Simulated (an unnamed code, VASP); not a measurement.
# One calculation of TiN, two programs

```
Ti N
1.0
     0.00000    2.11665    2.11665
     2.11665    0.00000    2.11665
     2.11665    2.11665    0.00000
Ti N
1 1
Direct
  0.00000 0.00000 0.00000
  0.50000 0.50000 0.50000
```

Alike in both runs: task relaxation of cell and atoms; functional r2SCAN; k mesh 18 × 18 × 18; occupations fermi-dirac, width 0.15 eV; no spin polarisation.

```csv
,VASP,unnamed code
version,VASP 6.6.1,unnamed code
potentials or method,"VASP PAW PBE potentials, release 64 (Ti_sv, N)","scalar-relativistic, plane waves, PAW"
plane-wave cutoff (eV),600,500
valence electrons in the cell,17,17
```

VASP gave:

* gap on the k mesh at the Fermi level, each at its own relaxed structure (eV): none
* relaxed volume (Å³/atom): 9.54
* relaxed length of the cell vector where the two differ most in proportion (Å): 3.000

Question: Estimate the unnamed code's values.

Answer: gap on the k mesh at the Fermi level, each at its own relaxed structure (eV): none; relaxed volume (Å³/atom): 9.49; relaxed length of the cell vector where the two differ most in proportion (Å): 2.995.

VASP's potentials were made for PBE, not for r2SCAN. A gap of «none» marks a metal or a gap that the smearing closes.

Cost of the runs:

|  | VASP | unnamed code |
| --- | --- | --- |
| wall time | not given | 5.4 s |
| run on | 1 core | 4 threads |
| processor | AMD EPYC 7R13 | Intel Xeon Platinum 8488C (Sapphire Rapids) |
| launch command | `mpirun -np 1 vasp_std > vasp.out` | `dft run input.yaml --threads 4 --pin off --max-ram 10240MiB --backend cpu --events-out ev --progress --plain --runs-dir out` |

Each run was timed once on a shared host, so it is rough. The unnamed code's time covers its whole relaxation, of 4 steps. The unnamed code was a development build.
